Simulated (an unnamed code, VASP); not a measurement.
# TiSe in VASP and in the unnamed code

INCAR

```
SYSTEM = TiSe
ALGO = Normal ; EDIFF = 1E-6
ENCUT = 500 ; GGA = PE
GGA_COMPAT = .FALSE. ; ISIF = 2
ISMEAR = -1 ; LASPH = .TRUE.
LCHARG = .FALSE. ; LREAL = .FALSE.
LWAVE = .FALSE. ; NBANDS = 16
NELM = 120 ; PREC = Accurate
SIGMA = 0.1
```

File KPOINTS:

```
k-points
0
G
  10 10 10
  0 0 0
```

Contents of POSCAR:

```
TiSe
1.0
    3.4741550000      0.0000000000      0.0000000000
    0.0000000000      3.4741550000      0.0000000000
    0.0000000000      0.0000000000      3.4741550000
Ti Se
1 1
Direct
    0.5000000000      0.5000000000      0.5000000000
    0.0000000000      0.0000000000      0.0000000000
```

Input for the unnamed code:

```yaml
crystal:
  lattice:
    - [3.474155, 0.0, 0.0]
    - [0.0, 3.474155, 0.0]
    - [0.0, 0.0, 3.474155]
  atoms:
    - { symbol: Ti, position: [0.5, 0.5, 0.5] }
    - { symbol: Se, position: [0.0, 0.0, 0.0] }
  symmetry: { tolerance: 0.0003 }
kpoints:
  mp_grid: { grid: [10, 10, 10], shift: [0, 0, 0] }
  band_path:
    path:
      - [0.0, 0.0, 0.0]
      - [0.0, 0.5, 0.0]
      - [0.5, 0.5, 0.0]
      - [0.0, 0.0, 0.0]
      - [0.5, 0.5, 0.5]
      - [0.0, 0.5, 0.0]
      - [0.5, 0.5, 0.5]
      - [0.5, 0.5, 0.0]
    npoints: 8
magnetization:
  spin_polarized: false
scf:
  occupations: { method: fermi_dirac }
  lower_state_search: "off"
  max_iter: 200
hamiltonian:
  pseudopotentials: { kind: paw }
  xc: pbe
basis:
  ecutwfc: 420
  fft_grid_basis: typed
output:
  forces: true
  stress: true
  eigenvalues: true
  bader: true
  populations: true
  elf: true
  write_potential: true
  volumetric_format: npy
  dos:
    e_range: [-12, 8]
    de: 0.05
    projected: { site_lists: { Se: [Se], Ti: [Ti] } }
checkpoint:
  read: saved_state
```

Alike in both runs: task single point; functional PBE; k mesh 10 × 10 × 10; no spin polarisation.

|  | VASP | unnamed code |
| --- | --- | --- |
| version | VASP 6.6.1 | unnamed code |
| potentials or method | VASP PAW PBE potentials, release 64 (Ti_sv, Se), cutoff 500 eV | PAW plane waves |
| occupations | fermi-dirac, width 0.1 eV | fermi-dirac |
| valence electrons in the cell | 18 | 28 |

|  | VASP | unnamed code | unnamed code less VASP |
| --- | --- | --- | --- |
| pressure (GPa) | -16.3 | -16.3 | -0.05 |

VASP's potentials hold 18 valence electrons a cell and the unnamed code's 28, so a difference there can come from the potentials and not from the codes.
